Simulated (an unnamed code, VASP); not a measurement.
## CdI2: VASP beside the unnamed code

File INCAR:

```
SYSTEM = CdI2
ALGO = Normal
EDIFF = 1E-6
ENCUT = 500
GGA = PS
GGA_COMPAT = .False.
ISIF = 2
ISMEAR = 0
LASPH = .True.
LCHARG = .False.
LREAL = .False.
LWAVE = .False.
NBANDS = 35
NELM = 120
PREC = Accurate
SIGMA = 0.05
```

KPOINTS

```
k-points
0
Gamma
  7 7 2
  0 0 0
```

Contents of POSCAR:

```
CdI2
1.0
   -4.2214347067      0.0000000000      0.0000000000
   -2.1107173534     -3.6558696964      0.0000000000
    0.0000000000      0.0000000000     14.1977823597
Cd I
2 4
Direct
    0.0000000000      1.0000000000      0.2455979041
    0.0000000000      1.0000000000      0.7367937122
    0.3333333333      0.3333333333      0.8567838822
    0.3333333333      0.3333333333      0.3655880741
    0.6666666667      0.6666666667      0.1256077340
    0.6666666667      0.6666666667      0.6168035422
```

Input for the unnamed code:

```yaml
crystal:
  lattice:
    - [-4.2214347067, 0.0, 0.0]
    - [-2.1107173534, -3.6558696964, 0.0]
    - [0.0, 0.0, 14.1977823597]
  atoms:
    - { symbol: Cd, position: [0.0, 1.0, 0.2455979041] }
    - { symbol: Cd, position: [0.0, 1.0, 0.7367937122] }
    - { symbol: I, position: [0.3333333333, 0.3333333333, 0.8567838822] }
    - { symbol: I, position: [0.3333333333, 0.3333333333, 0.3655880741] }
    - { symbol: I, position: [0.6666666667, 0.6666666667, 0.125607734] }
    - { symbol: I, position: [0.6666666667, 0.6666666667, 0.6168035422] }
basis:
  ecutwfc: 420
kpoints:
  mp_grid: { grid: [7, 7, 2] }
hamiltonian:
  xc: pbesol
scf:
  occupations: { method: gaussian, width: 0.05 }
output:
  forces: true
  stress: true
  eigenvalues: true
```

Alike in both runs: task single point; functional PBEsol; k mesh 7 × 7 × 2; occupations gaussian, width 0.05 eV; no spin polarisation.

|  | VASP | unnamed code |
| --- | --- | --- |
| version | VASP 6.6.1 | unnamed code |
| potentials or method | VASP PAW PBE potentials, release 64 (Cd, I) | scalar-relativistic, plane waves, PAW |
| plane-wave cutoff (eV) | 500 | 420 |
| valence electrons in the cell | 52 | 108 |

The unnamed code gave:

* gap on the k mesh at the Fermi level (eV): 2.40
* least direct gap on the mesh (eV): 2.47
* pressure (GPa): 0.0
* rms of the force components (eV/Å): 0.006

Task: What did VASP give for the same quantities?

Result: gap on the k mesh at the Fermi level (eV): 2.39; least direct gap on the mesh (eV): 2.46; pressure (GPa): 0.1; rms of the force components (eV/Å): 0.017.

VASP's potentials were made for PBE, not for PBEsol. Atom by atom the forces differ by 0.012 eV/Å (rms over components). VASP's potentials hold 52 valence electrons a cell and the unnamed code's 108, so a difference there can come from the potentials and not from the codes.

Spin-orbit coupling is off throughout.

How long it took:

|  | VASP | unnamed code |
| --- | --- | --- |
| wall time | not given | 5 s |
| run on | 1 core | 2 threads |
| processor | Intel Xeon 8259CL | Intel Xeon at 2.8 GHz (Skylake/Cascade Lake) |
| launch command | `mpirun -np 1 vasp_std > vasp.out` | `dft run input.yaml --threads 2 --pin off --max-ram 5120MiB --backend cpu --events-out ev --progress --plain --runs-dir out` |

Each time is that of a single run on a host shared with other jobs, which can slow it. A run may also have computed things that aren't shown. The unnamed code was a development build.
